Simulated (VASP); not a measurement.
**MgO: single point with PBE**

Crystal: MgO.

```
CELL_PARAMETERS angstrom
0.00000 2.18883 2.18883
2.18883 0.00000 2.18883
2.18883 2.18883 0.00000
ATOMIC_POSITIONS crystal
Mg 0.00000 0.00000 0.00000
O 0.50000 0.50000 0.50000
```

```yaml
Program: VASP 6.6.1
Task: single point
Functional: PBE
Potentials_or_basis: VASP PAW PBE potentials, release 64 (Mg, O)
Cutoff: 600 eV
k_mesh: 10 × 10 × 10
Occupations: gaussian, width 0.02 eV
Spin: no spin polarisation
Dipole_correction: no
Further_INCAR_settings: ALGO = Normal; EDIFF = 1e-06; NBANDS = 11
```

| Quantity | Value |
| --- | --- |
| Pressure | -11.7 GPa |
| Band gap on the k mesh | 3.68 eV |

Levels at points of the mesh, in eV from the valence-band top:
```csv
k point,band 1,band 2,band 3,band 4,band 5,band 6,band 7,band 8,band 9
"(0.00, 0.00, 0.00)",-16.71,0.00,0.00,0.00,3.68,15.14,15.14,15.14,18.76
"(0.50, 0.00, 0.00)",-15.70,-4.14,-0.54,-0.54,7.19,11.32,15.15,15.15,19.22
"(0.50, 0.50, 0.00)",-15.48,-3.63,-1.19,-1.19,8.77,8.96,11.92,17.28,17.28
```

Run time: 14 s on 1 thread of Intel Xeon 8481C (shared host), peak memory 0.16 GiB.

Caveat: the cell stands under tension. PBE gaps usually lie below the measured ones, often by a third to a half.
